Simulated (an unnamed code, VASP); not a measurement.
# Fe in VASP and in the unnamed code

The input INCAR:

```
SYSTEM = Fe
ALGO = Normal
EDIFF = 1E-6
EDIFFG = -0.01
ENCUT = 600
GGA = PE
IBRION = 2
ISIF = 3
ISMEAR = 0
ISPIN = 2
LASPH = .TRUE.
LCHARG = .FALSE.
LMAXMIX = 4
LORBIT = 11
LREAL = .FALSE.
LWAVE = .FALSE.
MAGMOM = 2.71
NELM = 150
NSW = 80
PREC = Accurate
SIGMA = 0.1
```

KPOINTS

```
k-points
0
G
  20 20 20
  0 0 0
```

File POSCAR:

```
Fe
1.0
   -1.4755309227      1.4755309227      1.3795553961
    1.4755309227     -1.4755309227      1.3795553961
    1.4755309227      1.4755309227     -1.3795553961
Fe
1
Direct
    0.0000000000      0.0000000000      0.0000000000
```

Input for the unnamed code:

```yaml
crystal:
  lattice:
    - [-1.4755309227, 1.4755309227, 1.3795553961]
    - [1.4755309227, -1.4755309227, 1.3795553961]
    - [1.4755309227, 1.4755309227, -1.3795553961]
  atoms:
    - { symbol: Fe, position: [0.0, 0.0, 0.0], spin: 2.71 }
basis:
  ecutwfc: 420
kpoints:
  mp_grid: { grid: [20, 20, 20] }
hamiltonian:
  xc: pbe
scf:
  occupations: { method: gaussian, width: 0.1 }
output:
  forces: true
  stress: true
  eigenvalues: true
  populations: true
magnetization:
  spin_polarized: true
relax:
  adjacent_minimum: "off"
  f_tol: 0.01
  max_steps: 60
  cell: { stress_tol: 0.1 }
```

Alike in both runs: task relaxation of cell and atoms; functional PBE; k mesh 20 × 20 × 20; occupations gaussian, width 0.1 eV; collinear spin.

```csv
,VASP,unnamed code
version,VASP 6.6.1,unnamed code
potentials or method,"VASP PAW PBE potentials, release 64 (Fe)","scalar-relativistic, plane waves, PAW"
plane-wave cutoff (eV),600,420
valence electrons in the cell,8,16
```

|  | VASP | unnamed code | unnamed code less VASP |
| --- | --- | --- | --- |
| gap on the k mesh at the Fermi level, each at its own relaxed structure (eV) | none | none | - |
| net moment per atom (μB) | 2.20 | 2.17 | -0.027 |
| size of the moment on the site where the two differ most (μB) | 2.19 | 2.22 | +0.022 |
| relaxed volume (Å³/atom) | 11.35 | 11.35 | -0.002 |
| relaxed length of the cell vector where the two differ most in proportion (Å) | 2.452 | 2.452 | -0.0001 |

Site moments also hang on the region over which each program counts them. A gap of «none» marks a metal or a gap that the smearing closes. VASP's potentials hold 8 valence electrons a cell and the unnamed code's 16, so a difference there can come from the potentials and not from the codes.

Cost of the runs:

- unnamed code: 185 s of wall time on 1 thread (processor not recorded), started by `dft run input.yaml --threads 1 --pin off --max-ram 1331MiB --backend cpu --events-out ev --progress --plain --runs-dir out`.

Each run was timed once on a shared host, so it is rough. The unnamed code's time covers its whole relaxation, of 6 steps. The unnamed code was a development build. These times show the scale of the cost.
